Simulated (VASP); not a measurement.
# PbS (Fm-3m) in VASP: further runs, part 2 of 2

VASP 6.6.1. The steps go on from the part before.

**3. Single point, r2SCAN**

This run uses another cell than the first one, of 26.78 Å³/atom.

File POSCAR:

```
PbS
1.0
    0.0000000000      2.9918813024      2.9918813024
    2.9918813024      0.0000000000      2.9918813024
    2.9918813024      2.9918813024      0.0000000000
Pb S
1 1
Direct
    0.0000000000      0.0000000000      0.0000000000
    0.5000000000      0.5000000000      0.5000000000
```

File INCAR.step1:

```
PREC     = Accurate       # precision mode
ENCUT    = 550            # plane-wave cutoff, eV
ISMEAR   = 0              # smearing method
SIGMA    = 0.01           # smearing width, eV
LREAL    = False          # projectors in reciprocal space
LASPH    = True           # aspherical terms in the spheres
NELM     = 120            # most SCF steps
NBANDS   = 17             # bands
GGA      = PE             # functional
ALGO     = Normal         # electronic algorithm
EDIFF    = 1E-5           # SCF threshold, eV
LWAVE    = True           # write WAVECAR
LCHARG   = False          # write CHGCAR
GGA_COMPAT= False
```

File INCAR.step2:

```
PREC     = Accurate       # precision mode
ENCUT    = 550            # plane-wave cutoff, eV
EDIFF    = 1E-6           # SCF threshold, eV
ISMEAR   = 0              # smearing method
SIGMA    = 0.01           # smearing width, eV
LREAL    = False          # projectors in reciprocal space
LASPH    = True           # aspherical terms in the spheres
NELM     = 120            # most SCF steps
ALGO     = Normal         # electronic algorithm
ISIF     = 2              # what is computed and relaxed
LWAVE    = False          # write WAVECAR
LCHARG   = False          # write CHGCAR
METAGGA  = R2SCAN         # meta-GGA
LMIXTAU  = True         
NBANDS   = 17             # bands
ISTART   = 1            
GGA_COMPAT= False
```

File KPOINTS:

```
regular mesh
0
Gamma
  6 6 6
```

Potentials or basis: VASP PAW PBE potentials, release 64 (Pb_d, S).

Launch:

```
$ cat potpaw_PBE.64/Pb_d/POTCAR potpaw_PBE.64/S/POTCAR > POTCAR
$ cp INCAR.step1 INCAR
$ mpirun -np 1 vasp_std > vasp.out
$ cp INCAR.step2 INCAR
$ mpirun -np 1 vasp_std > vasp.out
```

OUTCAR:

```text
PREC = Accurate
   ENCUT = 550
   EDIFF = 1E-6
   ISMEAR = 0
   LREAL = False
   LASPH = True
   NELM = 120
   ISIF = 2
   METAGGA = R2SCAN
   ISTART = 1

 ion  position               nearest neighbor table
   1  0.000  0.000  0.000-   2 2.99   2 2.99   2 2.99   2 2.99   2 2.99   2 2.99
   2  0.500  0.500  0.500-   1 2.99   1 2.99   1 2.99   1 2.99   1 2.99   1 2.99

  LATTYP: Found a face centered cubic cell.
 ALAT       =     5.9837626048

  Lattice vectors:

 A1 = (   0.0000000000,   2.9918813024,   2.9918813024)
 A2 = (   2.9918813024,   0.0000000000,   2.9918813024)
 A3 = (   2.9918813024,   2.9918813024,   0.0000000000)

Analysis of symmetry for initial positions (statically):
=====================================================================
 Subroutine PRICEL returns:
 Original cell was already a primitive cell.

 Routine SETGRP: Setting up the symmetry group for a
 face centered cubic supercell.

 Subroutine GETGRP returns: Found 48 space group operations
 (whereof 48 operations were pure point group operations)
 out of a pool of 48 trial point group operations.

The static configuration has the point symmetry O_h .

Analysis of symmetry for dynamics (positions and initial velocities):
=====================================================================
 Subroutine PRICEL returns:
 Original cell was already a primitive cell.

 Routine SETGRP: Setting up the symmetry group for a
 face centered cubic supercell.

 Subroutine GETGRP returns: Found 48 space group operations
 (whereof 48 operations were pure point group operations)
 out of a pool of 48 trial point group operations.

The dynamic configuration has the point symmetry O_h .

 Subroutine INISYM returns: Found 48 space group operations
 (whereof 48 operations are pure point group operations),
 and found     1 'primitive' translations

----------------------------------------------------------------------------------------

                                     Primitive cell

  volume of cell :      53.5628

  direct lattice vectors                    reciprocal lattice vectors
     0.000000000  2.991881302  2.991881302    -0.167118929  0.167118929  0.167118929
     2.991881302  0.000000000  2.991881302     0.167118929 -0.167118929  0.167118929
     2.991881302  2.991881302  0.000000000     0.167118929  0.167118929 -0.167118929

  length of vectors
     4.231159115  4.231159115  4.231159115     0.289458477  0.289458477  0.289458477

  position of ions in fractional coordinates (direct lattice)
     0.000000000  0.000000000  0.000000000
     0.500000000  0.500000000  0.500000000

  ion indices of the primitive-cell ions
   primitive index   ion index
                 1           1
                 2           2

----------------------------------------------------------------------------------------

 KPOINTS: regular mesh

Automatic generation of k-mesh.
 Grid dimensions read from file:
 generate k-points for:    6    6    6

 Generating k-lattice:

  Cartesian coordinates                     Fractional coordinates (reciprocal lattice)
    -0.027853155  0.027853155  0.027853155     0.166666667  0.000000000  0.000000000
     0.027853155 -0.027853155  0.027853155     0.000000000  0.166666667  0.000000000
     0.027853155  0.027853155 -0.027853155     0.000000000  0.000000000  0.166666667

  Length of vectors
     0.048243079  0.048243079  0.048243079

  Shift w.r.t. Gamma in fractional coordinates (k-lattice)
     0.000000000  0.000000000  0.000000000

 Subroutine IBZKPT returns following result:
 ===========================================

 Found     16 irreducible k-points:

 Following reciprocal coordinates:
            Coordinates               Weight
  0.000000  0.000000  0.000000      1.000000
  0.166667  0.000000  0.000000      8.000000
  0.333333  0.000000  0.000000      8.000000
  0.500000  0.000000  0.000000      4.000000
  0.166667  0.166667  0.000000      6.000000
  0.333333  0.166667  0.000000     24.000000
[... 8 lines left out ...]
 -0.333333  0.333333  0.166667     24.000000
 -0.333333  0.500000  0.166667     12.000000
   k-points           NKPTS =     16   k-points in BZ     NKDIM =     16   number of bands    NBANDS=     17
   number of dos      NEDOS =    301   number of ions     NIONS =      2
   total plane-waves  NPLWV =  32768
   dimension x,y,z NGX =    32 NGY =   32 NGZ =   32
   dimension x,y,z NGXF=    64 NGYF=   64 NGZF=   64
   ions per type =               1   1
   NGX,Y,Z   is equivalent  to a cutoff of  12.57, 12.57, 12.57 a.u.
   NGXF,Y,Z  is equivalent  to a cutoff of  25.15, 25.15, 25.15 a.u.
 SYSTEM =  unknown system
   PREC   = accura    normal or accurate (medium, high low for compatibility)
   ISTART =      1    job   : 0-new  1-cont  2-samecut
   ICHARG =      0    charge: 1-file 2-atom 10-const
   ISPIN  =      1    spin polarized calculation?
   LNONCOLLINEAR =      F non collinear calculations
   LSORBIT =      F    spin-orbit coupling
   LASPH  =      T    aspherical Exc in radial PAW
   ENCUT  =  550.0 eV  40.42 Ry    6.36 a.u.   8.09  8.09  8.09*2*pi/ulx,y,z
   NELM   =    120;   NELMIN=  2; NELMDL=  0     # of ELM steps
   EDIFF  = 0.1E-05   stopping-criterion for ELM
   LREAL  =      F    real-space projection
   EDIFFG = 0.1E-04   stopping-criterion for IOM
   NSW    =      0    number of steps for IOM
   IBRION =     -1    ionic relax: 0-MD 1-quasi-New 2-CG
   NFREE  =      0    steps in history (QN), initial steepest desc. (CG)
   ISIF   =      2    stress and relaxation
   ISYM   =      2    0-nonsym 1-usesym 2-fastsym
   POTIM  = 0.5000    time-step for ionic-motion
   TEBEG  =    0.0;   TEEND  =   0.0 temperature during run
   PSTRESS=    0.0 pullay stress
   NELECT =      20.0000    total number of electrons
   NUPDOWN=      -1.0000    fix difference up-down
   EMIN   =  10.00;   EMAX   =-10.00  energy-range for DOS
   EFERMI =   0.00;   METHOD = LEGACY
   ISMEAR =     0;   SIGMA  =   0.01  broadening in eV -4-tet -1-fermi 0-gaus
   EFERMI_NEDOS =   21; number of points for ismear=-14 and -15
   IALGO  =     38    algorithm
   IMIX   =      4    mixing-type and parameters
     AMIX     =   0.40;   BMIX     =  1.00
     AMIX_MAG =   1.60;   BMIX_MAG =  1.00
  volume/ion in A,a.u.               =      26.78       180.73
  Fermi-wavevector in a.u.,A,eV,Ry     =   1.178864  2.227730 18.908302  1.389721
  Thomas-Fermi vector in A             =   2.315186
   LORBIT       =      0    0 simple, 1 ext, 2 COOP (PROOUT), +10 PAW based schemes
   METAGGA = R2SCAN    functional components
   LHFCALC =     F    Hartree Fock is set to
   AEXX    =    0.0000 exact exchange contribution
   IVDW    =     0    specifies the selected vdW correction
   LEPSILON=     F    determine dielectric tensor
   LRPA    =     F    only Hartree local field effects (RPA)
 non-spin polarized calculation
 Gauss-broadening in eV      SIGMA  =   0.01
  energy-cutoff  :      550.00
  volume of cell :       53.56
 maximum number of plane-waves:      1588
   NGX = 17   NGY = 17   NGZ = 17

 number of electron      20.0000002 magnetization

 Free energy of the ion-electron system (eV)
  ---------------------------------------------------
  ext. energy  EPLUGINS =         0.00000000
  ---------------------------------------------------
  free energy    TOTEN  =       -65.61302489 eV

  energy without entropy =      -65.61302489  energy(sigma->0) =      -65.61302489

 E-fermi :   5.3832     XC(G=0): -10.1229

 val. band max:        5.3283744091   @ k =   0.5000   0.0000   0.0000
 cond. band min:       6.0482601564   @ k =   0.5000   0.0000   0.0000
 fundamental gap:      0.7198857473
 Fermi energy:         5.3832158003

 k-point     1 :       0.0000    0.0000    0.0000
  band No.  band energies     occupation
      1     -12.0548      2.00000
      2     -12.0548      2.00000
      3     -12.0548      2.00000
      4     -12.0380      2.00000
      5     -12.0380      2.00000
      6      -8.6181      2.00000
[... 9 lines left out ...]
     16      12.5584      0.00000
     17      14.4823      0.00000
[... 281 lines left out ...]
 k-point    16 :      -0.3333    0.5000    0.1667
  band No.  band energies     occupation
      1     -12.1583      2.00000
      2     -12.0588      2.00000
      3     -12.0307      2.00000
      4     -12.0201      2.00000
      5     -12.0000      2.00000
      6      -6.9879      2.00000
[... 9 lines left out ...]
     16      17.7486      0.00000
     17      18.1564      0.00000

------------------------ aborting loop because EDIFF is reached ----------------------------------------

  FORCE on cell =-STRESS in cart. coord.  units (eV):
  Direction    XX          YY          ZZ          XY          YZ          ZX
  --------------------------------------------------------------------------------------
  -------------------------------------------------------------------------------------
  Total       -0.0971952     -0.0971952     -0.0971952      0.0000000      0.0000000     -0.0000000
  in kB       -2.9073180     -2.9073180     -2.9073180      0.0000000      0.0000000     -0.0000000
  external PRESSURE =      -2.9073180 kB  Pullay stress =       0.0000000 kB

 VOLUME and BASIS-vectors are now :
 -----------------------------------------------------------------------------
  energy-cutoff  :      550.00
  volume of cell :       53.56
      direct lattice vectors                 reciprocal lattice vectors
     0.000000000  2.991881302  2.991881302    -0.167118929  0.167118929  0.167118929
     2.991881302  0.000000000  2.991881302     0.167118929 -0.167118929  0.167118929
     2.991881302  2.991881302  0.000000000     0.167118929  0.167118929 -0.167118929

 POSITION                                       TOTAL-FORCE (eV/Angst)
 -----------------------------------------------------------------------------------
      0.00000      0.00000      0.00000         0.000000     -0.000000     -0.000000
      2.99188      2.99188      2.99188         0.000000      0.000000      0.000000
 -----------------------------------------------------------------------------------
    total drift:                                0.000000     -0.000000     -0.000000

  FREE ENERGIE OF THE ION-ELECTRON SYSTEM (eV)
  ---------------------------------------------------
  free  energy   TOTEN  =       -65.6130248919 eV

  energy  without entropy=      -65.6130248919  energy(sigma->0) =      -65.61302489
```

Wall time 56 s (1 thread of Intel Xeon 8481C, shared host); peak memory 0.19 GiB.

What came out:

```
Free energy            : -65.6130 eV
Pressure               : -0.3 GPa
Band gap on the k mesh : 0.72 eV
```

Levels at points of the mesh, in eV from the valence-band top:
```csv
k point,band 6,band 7,band 8,band 9,band 10,band 11,band 12,band 13,band 14,band 15
"(0.00, 0.00, 0.00)",-13.95,-6.13,-2.17,-2.17,-2.17,5.50,5.50,5.50,7.23,7.23
"(0.50, 0.00, 0.00)",-12.76,-8.93,-1.79,-1.79,0.00,0.72,2.27,2.27,9.15,10.69
"(0.50, 0.50, 0.00)",-12.34,-7.30,-5.13,-3.41,-3.41,4.29,5.94,6.01,6.01,11.71
```

Caveat: the PAW data sets were made with another functional, which shifts forces and pressure a little; spin-orbit coupling is left out, which moves the levels of the heavy elements. A k mesh can miss the band edges.

**4. Single point, r2SCAN**

This run uses another cell than the first one, of 25.39 Å³/atom.

File POSCAR:

```
PbS
1.0
    0.0000000000      2.9391499124      2.9391499124
    2.9391499124      0.0000000000      2.9391499124
    2.9391499124      2.9391499124      0.0000000000
Pb S
1 1
Direct
    0.0000000000      0.0000000000      0.0000000000
    0.5000000000      0.5000000000      0.5000000000
```

File INCAR.step1:

```
PREC     = Accurate       # precision mode
ENCUT    = 550            # plane-wave cutoff, eV
ISMEAR   = 0              # smearing method
SIGMA    = 0.01           # smearing width, eV
LREAL    = F              # projectors in reciprocal space
LASPH    = T              # aspherical terms in the spheres
NELM     = 120            # most SCF steps
NBANDS   = 17             # bands
GGA      = PE             # functional
ALGO     = Normal         # electronic algorithm
EDIFF    = 1E-5           # SCF threshold, eV
LWAVE    = T              # write WAVECAR
LCHARG   = F              # write CHGCAR
GGA_COMPAT= F
```

File INCAR.step2:

```
PREC     = Accurate       # precision mode
ENCUT    = 550            # plane-wave cutoff, eV
EDIFF    = 1E-6           # SCF threshold, eV
ISMEAR   = 0              # smearing method
SIGMA    = 0.01           # smearing width, eV
LREAL    = F              # projectors in reciprocal space
LASPH    = T              # aspherical terms in the spheres
NELM     = 120            # most SCF steps
ALGO     = Normal         # electronic algorithm
ISIF     = 2              # what is computed and relaxed
LWAVE    = F              # write WAVECAR
LCHARG   = F              # write CHGCAR
METAGGA  = R2SCAN         # meta-GGA
LMIXTAU  = T            
NBANDS   = 17             # bands
ISTART   = 1            
GGA_COMPAT= F
```

KPOINTS is that of step 3.

Launch:

```
$ cat potpaw_PBE.64/Pb_d/POTCAR potpaw_PBE.64/S/POTCAR > POTCAR
$ cp INCAR.step1 INCAR
$ mpirun -np 1 vasp_std > vasp.out
$ cp INCAR.step2 INCAR
$ mpirun -np 1 vasp_std > vasp.out
```

Wall time 63 s (1 thread of Intel Xeon 8481C, shared host); peak memory 0.19 GiB.

Results (log left out):

* Free energy: -65.5889 eV
* Pressure: 3.1 GPa
* Band gap on the k mesh: 0.51 eV

Levels at points of the mesh, in eV from the valence-band top:
```tsv
k point	band 8	band 9	band 10	band 11	band 12	band 13
(0.00, 0.00, 0.00)	-2.53	-2.53	-2.53	5.60	5.60	5.60
(0.50, 0.00, 0.00)	-2.10	-2.10	0.00	0.51	2.07	2.07
(0.50, 0.50, 0.00)	-5.68	-3.85	-3.85	3.98	6.06	6.16
```

Caveat: the cell stands under pressure; the PAW data sets were made with another functional, which shifts forces and pressure a little; spin-orbit coupling is left out, which moves the levels of the heavy elements.

**5. Overview**

```csv
cell,gap on the mesh (eV),pressure (GPa)
"a = 4.303 Å, angles 60.0°, 2 atoms",0.89,-2.9
"a = 4.231 Å, angles 60.0°, 2 atoms",0.72,-0.3
"a = 4.157 Å, angles 60.0°, 2 atoms",0.51,3.1
```

Alike in all rows: task single point; level r2SCAN; potentials or basis VASP PAW PBE potentials, release 64 (Pb_d, S); no spin polarisation; k mesh 6 × 6 × 6; cutoff (eV) 550; smearing gaussian 0.01 eV.

Caveats: the PAW data sets were made with another functional, which shifts forces and pressure a little; spin-orbit coupling is left out, which moves the levels of the heavy elements; the cell stands under pressure (at least some runs).

Total energies depend on the potentials used, so only differences within one code and one set of settings carry meaning.
